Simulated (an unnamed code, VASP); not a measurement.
## Two plane-wave programs on Te

```xyz
3
Lattice="3.6997 -2.0707 -0.0243 3.7637 2.1844 -0.0437 -0.1453 -0.0284 6.0582" Properties=species:S:1:pos:R:3 pbc="T T T"
Te    5.0081    0.0647    4.1383
Te    2.3100    0.0206    1.8519
Te    0.0000    0.0000    0.0000
```

Alike in both runs: task single point; functional PBE; k mesh 12 × 12 × 8; occupations gaussian, width 0.1 eV; no spin polarisation.

```csv
,VASP,unnamed code
version,VASP 6.6.1,unnamed code
potentials or method,"VASP PAW PBE potentials, release 64 (Te)","scalar-relativistic, plane waves, PAW"
plane-wave cutoff (eV),520,420
valence electrons in the cell,18,48
```

```tsv
	VASP	unnamed code	unnamed code less VASP
gap on the k mesh at the Fermi level (eV)	none	none	-
pressure (GPa)	1.8	1.9	+0.03
traceless stress, the component that is largest in VASP (GPa)	3.09	3.08	-0.004
rms of the force components (eV/Å)	0.285	0.282	-0.0027
```

Atom by atom the forces differ by 0.003 eV/Å (rms over components). A gap of «none» marks a metal or a gap that the smearing closes. With one functional, cell and mesh, what is left measures potentials, basis and numerics. VASP's potentials hold 18 valence electrons a cell and the unnamed code's 48, so a difference there can come from the potentials and not from the codes.

Neither program's run includes spin-orbit coupling.

Time and hardware:

- unnamed code: 117 s of wall time on 1 thread (processor not recorded), started by `dft run input.yaml --threads 1 --pin off --max-ram 1331MiB --backend cpu --events-out ev --progress --plain --runs-dir out`.

Each run was timed once on a host shared with other jobs, which can slow it. A run may also have computed things that aren't shown. The unnamed code was a development build. These times show the scale of the cost.
